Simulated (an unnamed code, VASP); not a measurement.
AlH8 in VASP and in the unnamed code

```
Al H
1.0
    -3.52416    3.52416    1.72046
     3.52416   -3.52416    1.72046
     3.52416    3.52416   -1.72046
Al H
1 8
Cartesian
  0.0000 0.0000 0.0000
  2.8006 2.8006 0.0000
  0.7236 0.7236 1.7205
  -0.7236 0.7236 1.7205
  3.8907 0.0000 0.0000
  0.0000 3.1577 0.0000
  0.0000 3.8907 0.0000
  3.1577 0.0000 0.0000
  0.7236 -0.7236 1.7205
```

Change from the starting cell: species swapped into the TiPt8 type (I4/mmm, No. 139).

Alike in both runs: functional PBE; k mesh 6 × 6 × 6; occupations gaussian, width 0.1 eV; no spin polarisation.

The unnamed code relaxed the structure, and its values are those at the end. VASP's run is a single point on that final structure, the one shown.

```csv
,VASP,unnamed code
version,VASP 6.6.1,unnamed code
potentials or method,"VASP PAW PBE potentials, release 64 (Al, H)","scalar-relativistic, plane waves, PAW"
plane-wave cutoff (eV),520,420
valence electrons in the cell,11,11
```

The unnamed code gave:

| Quantity | Value |
| --- | --- |
| gap on the k mesh at the Fermi level (eV) | none |
| pressure (GPa) | 0.3 |
| rms of the force components (eV/Å) | 0.002 |

Q: What did VASP give for the same quantities?

A: gap on the k mesh at the Fermi level (eV): none; pressure (GPa): 0.1; rms of the force components (eV/Å): 0.005.

A gap of «none» marks a metal or a gap that the smearing closes. With one functional, cell and mesh, what is left measures potentials, basis and numerics.

Run times:

|  | VASP | unnamed code |
| --- | --- | --- |
| wall time | not given | 77 s |
| run on | 1 core | 1 thread |
| processor | Intel Xeon Platinum 8559C (Emerald Rapids) | Arm Neoverse N1 |
| launch command | `mpirun -np 1 vasp_std > vasp.out` | `dft run input.yaml --threads 1 --pin off --max-ram 2560MiB --backend cpu --events-out ev --progress --plain --runs-dir out` |

Each time is that of a single run on a host shared with other jobs, which can slow it. The unnamed code's time covers its whole relaxation, of 19 steps. The unnamed code was a development build. These times show the scale of the cost.
